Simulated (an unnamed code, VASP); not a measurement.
One calculation of PbS, two programs

POSCAR

```
PbS
1.0
    2.0937276176     -6.0309754840      0.0000000000
    2.0937276176      6.0309754840      0.0000000000
    0.0000000000      0.0000000000      4.3076616397
Pb S
2 2
Direct
    0.1305633500      0.8694366500      0.2500000000
    0.8694366500      0.1305633500      0.7500000000
    0.3547970900      0.6452029100      0.2500000000
    0.6452029100      0.3547970900      0.7500000000
```

INCAR.step1

```
ALGO = Normal
EDIFF = 1E-4
ENCUT = 520
GGA = PE
ISMEAR = -1
LASPH = True
LCHARG = False
LREAL = False
LWAVE = True
NBANDS = 28
NELM = 100
PREC = Accurate
SIGMA = 0.05
```

INCAR.step2

```
ALGO = Normal
EDIFF = 1E-6
ENCUT = 520
ISIF = 2
ISMEAR = -1
ISTART = 1
IVDW = 12
LASPH = True
LCHARG = False
LMIXTAU = True
LREAL = False
LWAVE = False
METAGGA = R2SCAN
NBANDS = 28
NELM = 100
PREC = Accurate
SIGMA = 0.05
VDW_A1 = 0.49484001
VDW_A2 = 5.73083694
VDW_S6 = 1.0
VDW_S8 = 0.78981345
```

The input KPOINTS:

```
k-points
0
Gamma
  7 7 6
```

Contents of input.yaml:

```yaml
crystal:
  lattice:
    - [2.0937276176, -6.030975484, 0.0]
    - [2.0937276176, 6.030975484, 0.0]
    - [0.0, 0.0, 4.3076616397]
  atoms:
    - { symbol: Pb, position: [0.13056335, 0.86943665, 0.25] }
    - { symbol: Pb, position: [0.86943665, 0.13056335, 0.75] }
    - { symbol: S, position: [0.35479709, 0.64520291, 0.25] }
    - { symbol: S, position: [0.64520291, 0.35479709, 0.75] }
hamiltonian:
  xc: r2scan
  pseudopotentials: { kind: paw }
  dispersion: d3bj
kpoints:
  mp_grid: { grid: [7, 7, 6] }
scf:
  occupations: { method: fermi_dirac, width: 0.05 }
output:
  forces: true
  stress: true
  eigenvalues: true
```

Alike in both runs: task single point; functional r2SCAN; dispersion D3(BJ); k mesh 7 × 7 × 6; occupations fermi-dirac, width 0.05 eV; no spin polarisation.

|  | VASP | unnamed code |
| --- | --- | --- |
| version | VASP 6.6.1 | unnamed code |
| potentials or method | VASP PAW PBE potentials, release 64 (Pb_d, S) | unnamed-code PAW |
| plane-wave cutoff (eV) | 520 | 500 |
| valence electrons in the cell | 40 | 40 |

VASP gave:

| Quantity | Value |
| --- | --- |
| gap on the k mesh at the Fermi level (eV) | 1.57 |
| least direct gap on the mesh (eV) | 1.78 |
| pressure (GPa) | -2.1 |
| traceless stress, the component that is largest in VASP (GPa) | 0.06 |
| rms of the force components (eV/Å) | 0.065 |

Problem. Estimate the unnamed code's values.

Solution. gap on the k mesh at the Fermi level (eV): 1.57; least direct gap on the mesh (eV): 1.78; pressure (GPa): -2.1; traceless stress, the component that is largest in VASP (GPa): 0.06; rms of the force components (eV/Å): 0.069.

VASP's potentials were made for PBE, not for r2SCAN. Atom by atom the forces differ by 0.005 eV/Å (rms over components).

Spin-orbit coupling is off throughout. Noted on the unnamed code's run: odd divisions of the mesh miss points on the zone boundary, where band edges often lie, so the gap on the mesh can be too wide.

Cost of the runs:

|  | VASP | unnamed code |
| --- | --- | --- |
| wall time | not given | 8.6 s |
| run on | 1 core | 2 threads |
| processor | Intel Xeon Platinum 8488C (Sapphire Rapids) | Arm Neoverse V2 |
| launch command | `mpirun -np 1 vasp_std > vasp.out` | `dft run input.yaml --threads 2 --pin off --max-ram 5120MiB --backend cpu --events-out ev --progress --plain --runs-dir out` |

Each run was timed once on a host shared with other jobs, which can slow it. A time includes anything else that the run computed. The unnamed code was a development build.
